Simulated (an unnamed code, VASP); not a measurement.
ZrS2 in VASP and in the unnamed code

```
Zr S
1.0
     7.28735    0.00000    0.00000
    -1.82184    3.15551    0.00000
     0.00000    0.00000   42.14225
Zr S
4 8
Cartesian
  0.0000 0.0000 8.3659
  3.6437 0.0000 8.3659
  0.0000 2.1037 14.6341
  3.6437 2.1037 14.6341
  1.8218 1.0518 9.8216
  5.4655 1.0518 9.8216
  0.0000 2.1037 6.9047
  3.6437 2.1037 6.9047
  0.0000 0.0000 16.0953
  3.6437 0.0000 16.0953
  1.8218 1.0518 13.1784
  5.4655 1.0518 13.1784
```

Alike in both runs: task single point; functional PBE; dispersion D3(BJ); k mesh 4 × 4 × 1; occupations gaussian, width 0.1 eV; no spin polarisation.

|  | VASP | unnamed code |
| --- | --- | --- |
| version | VASP 6.6.1 | unnamed code |
| potentials or method | VASP PAW PBE potentials, release 64 (Zr_sv, S) | scalar-relativistic, plane waves, PAW |
| plane-wave cutoff (eV) | 400 | 420 |
| valence electrons in the cell | 96 | 96 |

```tsv
	VASP	unnamed code	unnamed code less VASP
gap on the k mesh at the Fermi level (eV)	0.98	0.99	+0.003
least direct gap on the mesh (eV)	0.98	0.99	+0.003
rms of the force components (eV/Å)	0.005	0.005	+0.0006
```

Atom by atom the forces differ by 0.005 eV/Å (rms over components).

The k mesh is coarse, so the values compare programs but aren't converged.

Cost of the runs:

|  | VASP | unnamed code |
| --- | --- | --- |
| wall time | not given | 67 s |
| run on | 1 core | 1 thread |
| processor | Intel Xeon Platinum 8259CL (Skylake/Cascade Lake) | Intel Xeon at 2.5 GHz (Skylake/Cascade Lake) |
| launch command | `mpirun -np 1 vasp_std > vasp.out` | `dft run input.yaml --threads 1 --pin off --max-ram 2560MiB --backend cpu --events-out ev --progress --plain --runs-dir out` |

Each run was timed once on a shared host, so it is rough. A run may also have computed things that aren't shown. The unnamed code was a development build. These times show the scale of the cost.
